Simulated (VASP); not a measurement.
Write the native input for VASP 6.6.1 that does the following.

| Quantity | Value |
| --- | --- |
| Task | single point |
| Functional | PBEsol |
| Potentials or basis | VASP PAW PBE potentials, release 64 (Cu) |
| Cutoff | 520 eV |
| k mesh | 18 × 18 × 10 |
| Occupations | gaussian, width 0.1 eV |
| Spin | no spin polarisation |
| Dipole correction | no |
| Further INCAR settings | ALGO = Fast; EDIFF = 1e-06; NBANDS = 18 |

The structure of Cu lies in POSCAR:

```
Cu
1.0
    2.5156433577      0.0000000000      0.0000000000
   -1.2578216788      2.1786110546      0.0000000000
    0.0000000000      0.0000000000      4.1088024147
Cu
2
Direct
    0.3333333333      0.6666666667      0.2500000000
    0.6666666667      0.3333333333      0.7500000000
```

This isn't the form of Cu at room conditions, which is fcc.

The input as run:

INCAR

```
SYSTEM = Cu
PREC = Accurate
ENCUT = 520
EDIFF = 1E-6
ISMEAR = 0
SIGMA = 0.1
LREAL = .FALSE.
LASPH = .TRUE.
NELM = 60
ALGO = Fast
ISIF = 2
LWAVE = .FALSE.
LCHARG = .TRUE.
GGA = PS
LELF = .TRUE.
LVHAR = .TRUE.
NBANDS = 18
```

KPOINTS

```
Automatic mesh
0
G
  18 18 10
  0 0 0
```

Potentials or basis: VASP PAW PBE potentials, release 64 (Cu).

Run with:

```sh
$ cat potpaw_PBE.64/Cu/POTCAR > POTCAR
$ mpirun -np 1 vasp_std > vasp.out
```

It gave:

```json
{"Pressure": "2.5 GPa", "Band gap on the k mesh": "zero (bands 11 and 12 overlap by 6.15 eV)"}
```

Caveat: the PAW data sets were made with another functional, which shifts forces and pressure a little.

Run time: 82 s on 1 thread of Intel(R) Xeon(R) Platinum 8259CL CPU @ 2.50GHz (Skylake/Cascade Lake) (shared host), peak memory 0.19 GiB.
